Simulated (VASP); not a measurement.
# GaP (R3m) in VASP: further runs, part 2 of 2

VASP 6.6.1. The steps go on from the part before.

**4. Single point, r2SCAN (epitaxial 111 strain +3.0%)**

File POSCAR:

```
GaP
1.0
   -0.0760030886      2.7311581774      2.7311581774
    2.7311581774     -0.0760030886      2.7311581774
    2.7311581774      2.7311581774     -0.0760030886
Ga P
1 1
Direct
   -0.0017104859     -0.0017104859     -0.0017104859
    0.2517104859      0.2517104859      0.2517104859
```

File INCAR.step1:

```
SYSTEM = GaP
  PREC = Accurate
  ENCUT = 520
  ISMEAR = 0
  SIGMA = 0.01
  LREAL = .False.
  LASPH = .True.
  NELM = 100
  NBANDS = 16
  GGA = PE
  ALGO = Normal
  EDIFF = 1E-4
  LWAVE = .True.
  LCHARG = .False.
```

File INCAR.step2:

```
SYSTEM = GaP
  PREC = Accurate
  ENCUT = 520
  EDIFF = 1E-6
  ISMEAR = 0
  SIGMA = 0.01
  LREAL = .False.
  LASPH = .True.
  NELM = 100
  ALGO = Normal
  ISIF = 2
  LWAVE = .False.
  LCHARG = .False.
  METAGGA = R2SCAN
  LMIXTAU = .True.
  NBANDS = 16
  ISTART = 1
```

File KPOINTS:

```
Automatic mesh
0
Gamma
  8 8 8
  0 0 0
```

Potentials or basis: VASP PAW PBE potentials, release 64 (Ga_d, P).

Started as:

```console
cat potpaw_PBE.64/Ga_d/POTCAR potpaw_PBE.64/P/POTCAR > POTCAR
cp INCAR.step1 INCAR
mpirun -np 1 vasp_std > vasp.out
cp INCAR.step2 INCAR
mpirun -np 1 vasp_std > vasp.out
```

OUTCAR:

```text
SYSTEM = GaP
   PREC = Accurate
   ENCUT = 520
   EDIFF = 1E-6
   ISMEAR = 0
   LREAL = .False.
   LASPH = .True.
   NELM = 100
   ISIF = 2
   METAGGA = R2SCAN
   ISTART = 1

 ion  position               nearest neighbor table
   1  0.998  0.998  0.998-   2 2.36   2 2.41   2 2.41   2 2.41
   2  0.252  0.252  0.252-   1 2.36   1 2.41   1 2.41   1 2.41

  LATTYP: Found a trigonal (rhomboedric) cell.
 ALAT       =     3.8631886376
 COS(alpha) =     0.4719890910

  Lattice vectors:

 A1 = (  -0.0760030886,   2.7311581774,   2.7311581774)
 A2 = (   2.7311581774,  -0.0760030886,   2.7311581774)
 A3 = (   2.7311581774,   2.7311581774,  -0.0760030886)

Analysis of symmetry for initial positions (statically):
=====================================================================
 Subroutine PRICEL returns:
 Original cell was already a primitive cell.

 Routine SETGRP: Setting up the symmetry group for a
 trigonal (rhombohedral) supercell.

 Subroutine GETGRP returns: Found  6 space group operations
 (whereof  6 operations were pure point group operations)
 out of a pool of 12 trial point group operations.

The static configuration has the point symmetry C_3v.

Analysis of symmetry for dynamics (positions and initial velocities):
=====================================================================
 Subroutine PRICEL returns:
 Original cell was already a primitive cell.

 Routine SETGRP: Setting up the symmetry group for a
 trigonal (rhombohedral) supercell.

 Subroutine GETGRP returns: Found  6 space group operations
 (whereof  6 operations were pure point group operations)
 out of a pool of 12 trial point group operations.

The dynamic configuration has the point symmetry C_3v.

 Subroutine INISYM returns: Found  6 space group operations
 (whereof  6 operations are pure point group operations),
 and found     1 'primitive' translations

----------------------------------------------------------------------------------------

                                     Primitive cell

  volume of cell :      42.4450

  direct lattice vectors                    reciprocal lattice vectors
    -0.076003089  2.731158177  2.731158177    -0.175602592  0.180629168  0.180629168
     2.731158177 -0.076003089  2.731158177     0.180629168 -0.175602592  0.180629168
     2.731158177  2.731158177 -0.076003089     0.180629168  0.180629168 -0.175602592

  length of vectors
     3.863188638  3.863188638  3.863188638     0.309983973  0.309983973  0.309983973

  position of ions in fractional coordinates (direct lattice)
     0.998289514  0.998289514  0.998289514
     0.251710486  0.251710486  0.251710486

  ion indices of the primitive-cell ions
   primitive index   ion index
                 1           1
                 2           2

----------------------------------------------------------------------------------------

 KPOINTS: Automatic mesh

Automatic generation of k-mesh.
 Grid dimensions read from file:
 generate k-points for:    8    8    8

 Generating k-lattice:

  Cartesian coordinates                     Fractional coordinates (reciprocal lattice)
    -0.021950324  0.022578646  0.022578646     0.125000000  0.000000000  0.000000000
     0.022578646 -0.021950324  0.022578646     0.000000000  0.125000000  0.000000000
     0.022578646  0.022578646 -0.021950324     0.000000000  0.000000000  0.125000000

  Length of vectors
     0.038747997  0.038747997  0.038747997

  Shift w.r.t. Gamma in fractional coordinates (k-lattice)
     0.000000000  0.000000000  0.000000000

 Subroutine IBZKPT returns following result:
 ===========================================

 Found     65 irreducible k-points:

 Following reciprocal coordinates:
            Coordinates               Weight
  0.000000  0.000000  0.000000      1.000000
  0.125000  0.000000  0.000000      6.000000
  0.250000  0.000000  0.000000      6.000000
  0.375000  0.000000 -0.000000      6.000000
  0.500000  0.000000  0.000000      3.000000
  0.125000  0.125000  0.000000      6.000000
[... 16 lines left out ...]
  0.250000  0.125000  0.125000      6.000000
  0.375000  0.125000  0.125000      6.000000
 [... further k-points ...]
   k-points           NKPTS =     65   k-points in BZ     NKDIM =     65   number of bands    NBANDS=     16
   number of dos      NEDOS =    301   number of ions     NIONS =      2
   total plane-waves  NPLWV =  27000
   dimension x,y,z NGX =    30 NGY =   30 NGZ =   30
   dimension x,y,z NGXF=    60 NGYF=   60 NGZF=   60
   ions per type =               1   1
   NGX,Y,Z   is equivalent  to a cutoff of  12.91, 12.91, 12.91 a.u.
   NGXF,Y,Z  is equivalent  to a cutoff of  25.82, 25.82, 25.82 a.u.
 SYSTEM =  GaP
   PREC   = accura    normal or accurate (medium, high low for compatibility)
   ISTART =      1    job   : 0-new  1-cont  2-samecut
   ICHARG =      0    charge: 1-file 2-atom 10-const
   ISPIN  =      1    spin polarized calculation?
   LNONCOLLINEAR =      F non collinear calculations
   LSORBIT =      F    spin-orbit coupling
   LASPH  =      T    aspherical Exc in radial PAW
   ENCUT  =  520.0 eV  38.22 Ry    6.18 a.u.   7.18  7.18  7.18*2*pi/ulx,y,z
   NELM   =    100;   NELMIN=  2; NELMDL=  0     # of ELM steps
   EDIFF  = 0.1E-05   stopping-criterion for ELM
   LREAL  =      F    real-space projection
   EDIFFG = 0.1E-04   stopping-criterion for IOM
   NSW    =      0    number of steps for IOM
   IBRION =     -1    ionic relax: 0-MD 1-quasi-New 2-CG
   NFREE  =      0    steps in history (QN), initial steepest desc. (CG)
   ISIF   =      2    stress and relaxation
   ISYM   =      2    0-nonsym 1-usesym 2-fastsym
   POTIM  = 0.5000    time-step for ionic-motion
   TEBEG  =    0.0;   TEEND  =   0.0 temperature during run
   PSTRESS=    0.0 pullay stress
   NELECT =      18.0000    total number of electrons
   NUPDOWN=      -1.0000    fix difference up-down
   EMIN   =  10.00;   EMAX   =-10.00  energy-range for DOS
   EFERMI =   0.00;   METHOD = LEGACY
   ISMEAR =     0;   SIGMA  =   0.01  broadening in eV -4-tet -1-fermi 0-gaus
   EFERMI_NEDOS =   21; number of points for ismear=-14 and -15
   IALGO  =     38    algorithm
   IMIX   =      4    mixing-type and parameters
     AMIX     =   0.40;   BMIX     =  1.00
     AMIX_MAG =   1.60;   BMIX_MAG =  1.00
  volume/ion in A,a.u.               =      21.22       143.22
  Fermi-wavevector in a.u.,A,eV,Ry     =   1.229958  2.324283 20.582843  1.512796
  Thomas-Fermi vector in A             =   2.364825
   LORBIT       =      0    0 simple, 1 ext, 2 COOP (PROOUT), +10 PAW based schemes
   METAGGA = R2SCAN    functional components
   LHFCALC =     F    Hartree Fock is set to
   AEXX    =    0.0000 exact exchange contribution
   IVDW    =     0    specifies the selected vdW correction
   LEPSILON=     F    determine dielectric tensor
   LRPA    =     F    only Hartree local field effects (RPA)
 non-spin polarized calculation
 Gauss-broadening in eV      SIGMA  =   0.01
  energy-cutoff  :      520.00
  volume of cell :       42.44
 maximum number of plane-waves:      1163
 NGX is ok and might be reduce to    30
   NGX = 15   NGY = 15   NGZ = 15

 number of electron      18.0000009 magnetization

 Free energy of the ion-electron system (eV)
  ---------------------------------------------------
  ext. energy  EPLUGINS =         0.00000000
  ---------------------------------------------------
  free energy    TOTEN  =       -21.41848488 eV

  energy without entropy =      -21.41848488  energy(sigma->0) =      -21.41848488

 E-fermi :   4.2424     XC(G=0): -10.3204

 val. band max:        4.1585814724   @ k =   0.0000   0.0000   0.0000
 cond. band min:       5.4588996583   @ k =   0.5000   0.5000   0.5000
 fundamental gap:      1.3003181858
 Fermi energy:         4.2424320826

 k-point     1 :       0.0000    0.0000    0.0000
  band No.  band energies     occupation
      1     -10.9361      2.00000
      2     -10.9316      2.00000
      3     -10.9316      2.00000
      4     -10.8346      2.00000
      5     -10.8346      2.00000
      6      -8.6753      2.00000
[... 8 lines left out ...]
     15      14.2099      0.00000
     16      14.2099      0.00000
[... 419 lines left out ...]
 k-point    24 :       0.3750    0.1250    0.1250
  band No.  band energies     occupation
      1     -10.9905      2.00000
      2     -10.9123      2.00000
      3     -10.9115      2.00000
      4     -10.8382      2.00000
      5     -10.8288      2.00000
      6      -7.4931      2.00000
[... 8 lines left out ...]
     15      15.3559      0.00000
     16      15.9358      0.00000

 [... further k-points ...]
[... 5 lines left out ...]
  --------------------------------------------------------------------------------------
  -------------------------------------------------------------------------------------
  Total       -0.9759190     -0.9759190     -0.9759190      0.4861736      0.4861736      0.4861736
  in kB      -36.8381669    -36.8381669    -36.8381669     18.3516712     18.3516712     18.3516712
  external PRESSURE =     -36.8381669 kB  Pullay stress =       0.0000000 kB

 VOLUME and BASIS-vectors are now :
 -----------------------------------------------------------------------------
  energy-cutoff  :      520.00
  volume of cell :       42.44
      direct lattice vectors                 reciprocal lattice vectors
    -0.076003089  2.731158177  2.731158177    -0.175602592  0.180629168  0.180629168
     2.731158177 -0.076003089  2.731158177     0.180629168 -0.175602592  0.180629168
     2.731158177  2.731158177 -0.076003089     0.180629168  0.180629168 -0.175602592

 POSITION                                       TOTAL-FORCE (eV/Angst)
 -----------------------------------------------------------------------------------
      5.37710      5.37710      5.37710         0.004532      0.004532      0.004532
      1.35579      1.35579      1.35579        -0.004532     -0.004532     -0.004532
 -----------------------------------------------------------------------------------
    total drift:                                0.002107      0.002107      0.002107

  FREE ENERGIE OF THE ION-ELECTRON SYSTEM (eV)
  ---------------------------------------------------
  free  energy   TOTEN  =       -21.4184848760 eV

  energy  without entropy=      -21.4184848760  energy(sigma->0) =      -21.41848488
```

Wall time 5.4 min (1 thread of Intel Xeon 8259CL, shared host); peak memory 0.17 GiB.

Results:

```yaml
Free_energy: -21.4185 eV
Pressure: -3.7 GPa
Largest_force: 0.008 eV/Å
Band_gap_on_the_k_mesh: 1.30 eV (least direct gap 1.69 eV)
```

Forces in eV/Å, atoms in the order of the input:
```
Ga   0.005  0.005  0.005
P   -0.005 -0.005 -0.005
```

Stress tensor (GPa, compression positive):
```
-3.68  1.84  1.84
 1.84 -3.68  1.84
 1.84  1.84 -3.68
```

Caveat: the cell differs from its parent crystal (epitaxial 111 strain +3.0%); the cell stands under tension; the PAW data sets were made with another functional, which shifts forces and pressure a little.

**5. Single point, r2SCAN (epitaxial 111 strain +4.0%)**

File POSCAR:

```
GaP
1.0
   -0.1005221630      2.7338930959      2.7338930959
    2.7338930959     -0.1005221630      2.7338930959
    2.7338930959      2.7338930959     -0.1005221630
Ga P
1 1
Direct
   -0.0021576819     -0.0021576819     -0.0021576819
    0.2521576819      0.2521576819      0.2521576819
```

File INCAR.step1:

```
PREC = Accurate ; ENCUT = 520
ISMEAR = 0 ; SIGMA = 0.01
LREAL = False ; LASPH = True
NELM = 100 ; NBANDS = 16
GGA = PE ; ALGO = Normal
EDIFF = 1E-4 ; LWAVE = True
LCHARG = False
```

File INCAR.step2:

```
PREC = Accurate ; ENCUT = 520
EDIFF = 1E-7 ; ISMEAR = 0
SIGMA = 0.01 ; LREAL = False
LASPH = True ; NELM = 100
ALGO = Normal ; ISIF = 2
LWAVE = False ; LCHARG = False
METAGGA = R2SCAN ; LMIXTAU = True
NBANDS = 16 ; ISTART = 1
```

File KPOINTS:

```
Automatic mesh
0
Gamma
  8 8 8
```

Potentials or basis: VASP PAW PBE potentials, release 64 (Ga_d, P).

Started as:

```console
cat potpaw_PBE.64/Ga_d/POTCAR potpaw_PBE.64/P/POTCAR > POTCAR
cp INCAR.step1 INCAR
mpirun -np 1 vasp_std > vasp.out
cp INCAR.step2 INCAR
mpirun -np 1 vasp_std > vasp.out
```

OUTCAR:

```text
PREC = Accurate
   ENCUT = 520
   EDIFF = 1E-7
   ISMEAR = 0
   LREAL = False
   LASPH = True
   NELM = 100
   ISIF = 2
   METAGGA = R2SCAN
   ISTART = 1

 ion  position               nearest neighbor table
   1  0.998  0.998  0.998-   2 2.36   2 2.43   2 2.43   2 2.43
   2  0.252  0.252  0.252-   1 2.36   1 2.43   1 2.43   1 2.43

  LATTYP: Found a trigonal (rhomboedric) cell.
 ALAT       =     3.8676152374
 COS(alpha) =     0.4629182077

  Lattice vectors:

[... 643 lines left out ...]

------------------------ aborting loop because EDIFF is reached ----------------------------------------

  FORCE on cell =-STRESS in cart. coord.  units (eV):
  Direction    XX          YY          ZZ          XY          YZ          ZX
  --------------------------------------------------------------------------------------
  -------------------------------------------------------------------------------------
  Total       -1.2718798     -1.2718798     -1.2718798      0.6307092      0.6307092      0.6307092
  in kB      -47.2581521    -47.2581521    -47.2581521     23.4347240     23.4347240     23.4347240
  external PRESSURE =     -47.2581521 kB  Pullay stress =       0.0000000 kB

 VOLUME and BASIS-vectors are now :
 -----------------------------------------------------------------------------
  energy-cutoff  :      520.00
  volume of cell :       43.12
      direct lattice vectors                 reciprocal lattice vectors
    -0.100522163  2.733893096  2.733893096    -0.173099415  0.179707040  0.179707040
     2.733893096 -0.100522163  2.733893096     0.179707040 -0.173099415  0.179707040
     2.733893096  2.733893096 -0.100522163     0.179707040  0.179707040 -0.173099415

 POSITION                                       TOTAL-FORCE (eV/Angst)
 -----------------------------------------------------------------------------------
      5.35568      5.35568      5.35568         0.002480      0.002480      0.002480
      1.35340      1.35340      1.35340        -0.002480     -0.002480     -0.002480
 -----------------------------------------------------------------------------------
    total drift:                                0.003563      0.003563      0.003563

  FREE ENERGIE OF THE ION-ELECTRON SYSTEM (eV)
  ---------------------------------------------------
  free  energy   TOTEN  =       -21.3858764349 eV

  energy  without entropy=      -21.3858764349  energy(sigma->0) =      -21.38587643
```

Run time: 5.7 min. Hardware: 1 thread of Intel Xeon 8259CL, shared host; peak memory 0.17 GiB.

What came out:

```
Free energy            : -21.3859 eV
Pressure               : -4.7 GPa
Largest force          : 0.004 eV/Å
Band gap on the k mesh : 1.10 eV (least direct gap 1.49 eV)
```

Forces in eV/Å, atoms in the order of the input:
```
Ga   0.002  0.002  0.002
P   -0.002 -0.002 -0.002
```

Caveat: the cell differs from its parent crystal (epitaxial 111 strain +4.0%); the cell stands under tension; the PAW data sets were made with another functional, which shifts forces and pressure a little. A k mesh can miss the band edges.

**6. Overview**

```csv
cell,gap on the mesh (eV),pressure (GPa)
"a = 3.857 Å, angles 60.6°, 2 atoms, atomic positions A",1.77,-1.4
"a = 3.859 Å, angles 61.2°, 2 atoms, atomic positions B",1.53,-2.6
"a = 3.863 Å, angles 61.8°, 2 atoms, atomic positions C",1.30,-3.7
"a = 3.868 Å, angles 62.4°, 2 atoms, atomic positions C",1.10,-4.7
```

Alike in all rows: task single point; level r2SCAN; potentials or basis VASP PAW PBE potentials, release 64 (Ga_d, P); no spin polarisation; k mesh 8 × 8 × 8; cutoff (eV) 520; smearing gaussian 0.01 eV.

Caveats: the PAW data sets were made with another functional, which shifts forces and pressure a little; the cell stands under tension (at least some runs).

Absolute energies hang on the potentials; compare differences alone.
